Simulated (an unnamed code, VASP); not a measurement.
**Two plane-wave programs on Zr2N**

The input INCAR:

```
SYSTEM = Zr2N
ALGO = Normal ; DIPOL = 0.5 0.5 0.400
EDIFF = 1E-6 ; ENCUT = 520
GGA = PE ; GGA_COMPAT = .FALSE.
IDIPOL = 3 ; ISIF = 2
ISMEAR = 0 ; IVDW = 12
LASPH = .TRUE. ; LCHARG = .FALSE.
LDIPOL = .TRUE. ; LREAL = .FALSE.
LWAVE = .FALSE. ; NBANDS = 38
NELM = 120 ; NELMDL = -8
PREC = Accurate ; SIGMA = 0.1
```

The input KPOINTS:

```
k-points
0
G
  12 12 1
  0 0 0
```

The input POSCAR:

```
Zr2N
1.0
    3.2174033418      0.0000000000      0.0000000000
   -1.6087016709      2.7863530283      0.0000000000
    0.0000000000      0.0000000000     22.4910054321
Zr N
4 2
Direct
    0.3333333333      0.6666666667      0.3110355710
    0.6666666667      0.3333333333      0.2000799837
    0.0000000000      1.3333333333      0.5998400326
    0.3333333333      1.0000000000      0.4888844454
    0.0000000000      0.0000000000      0.2555577773
   -0.3333333333      0.6666666667      0.5443622390
```

Input for the unnamed code:

```yaml
crystal:
  lattice:
    - [3.2174033418, 0.0, 0.0]
    - [-1.6087016709, 2.7863530283, 0.0]
    - [0.0, 0.0, 22.4910054321]
  atoms:
    - { symbol: Zr, position: [0.3333333333, 0.6666666667, 0.311035571] }
    - { symbol: Zr, position: [0.6666666667, 0.3333333333, 0.2000799837] }
    - { symbol: "N", position: [0.0, 0.0, 0.2555577773] }
    - { symbol: Zr, position: [0.0, 1.3333333333, 0.5998400326] }
    - { symbol: Zr, position: [0.3333333333, 1.0, 0.4888844454] }
    - { symbol: "N", position: [-0.3333333333, 0.6666666667, 0.544362239] }
basis:
  ecutwfc: 420
kpoints:
  mp_grid: { grid: [12, 12, 1] }
hamiltonian:
  xc: pbe
  pseudopotentials: { kind: paw, paw: { folder: soft_1 } }
  dispersion: d3bj
scf:
  occupations: { method: gaussian, width: 0.1 }
output:
  forces: true
  eigenvalues: true
efield:
  axis: 3
  dipole_correction: true
  ramp_width: 0.04
```

Alike in both runs: task single point; functional PBE; dispersion D3(BJ); k mesh 12 × 12 × 1; occupations gaussian, width 0.1 eV; no spin polarisation.

|  | VASP | unnamed code |
| --- | --- | --- |
| version | VASP 6.6.1 | unnamed code |
| potentials or method | VASP PAW PBE potentials, release 64 (Zr_sv, N), cutoff 520 eV | scalar-relativistic, plane waves, PAW |
| valence electrons in the cell | 58 | 58 |

|  | VASP | unnamed code | unnamed code less VASP |
| --- | --- | --- | --- |
| gap on the k mesh at the Fermi level (eV) | none | none | - |
| rms of the force components (eV/Å) | 0.400 | 0.390 | -0.0094 |

A gap of «none» marks a metal or a gap that the smearing closes. The unnamed code's warnings: vacuum density over bound.

Run times:

|  | unnamed code | VASP |
| --- | --- | --- |
| wall time | 96 s | not given |
| run on | 1 thread | 1 core |
| processor | Arm Neoverse N1 | virtual AMD Turin |
| launch command | `dft run input.yaml --threads 1 --pin off --max-ram 3072MiB --backend cpu --events-out ev --progress --plain --runs-dir out` | `mpirun -np 1 vasp_std > vasp.out` |

Each time is that of a single run on a host shared with other jobs, which can slow it. A time includes anything else that the run computed. The unnamed code was a development build.
